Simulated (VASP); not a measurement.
**Ge: single point with PBE**

The system is Ge.

```xyz
2
Lattice="1.5172 -2.6456 0.0000 1.5172 2.6456 0.0000 0.0000 0.0000 4.8203" Properties=species:S:1:pos:R:3 pbc="T T T"
Ge    1.5172    0.8813    1.2051
Ge    1.5172   -0.8813    3.6152
```

This isn't the form of Ge at room conditions, which is diamond.

```json
{
 "Program": "VASP 6.6.1",
 "Task": "single point",
 "Functional": "PBE",
 "Potentials or basis": "VASP PAW PBE potentials, release 64 (Ge_d)",
 "Cutoff": "500 eV",
 "k mesh": "16 × 16 × 9",
 "Occupations": "fermi-dirac, width 0.02 eV",
 "Spin": "no spin polarisation"
}
```

The pressure is -0.3 GPa and the band gap on the k mesh is zero (bands 14 and 15 overlap by 8.87 eV).

Stress tensor (GPa, compression positive):
```
-1.23  0.00  0.00
 0.00 -1.56  0.00
 0.00  0.00  1.95
```

Levels at points of the mesh, in eV from the Fermi level:
```
           k point  band 10  band 11  band 12  band 13  band 14  band 15  band 16  band 17  band 18  band 19
(0.00, 0.00, 0.00)   -24.65   -12.97    -7.48    -5.28     6.15     6.26     8.12     8.23     9.39    10.83
(0.50, 0.00, 0.00)   -24.64    -8.34    -6.97    -2.46    -1.30    -0.87     1.40     2.26     6.25     6.71
(0.50, 0.50, 0.00)   -24.64    -8.41    -7.02    -2.49    -1.33    -0.93     1.36     2.40     6.38     6.85
```

It took 2.3 min on 1 thread of Oxide Virtual Turin-like Processor, with other jobs on the host, peak memory 0.29 GiB.
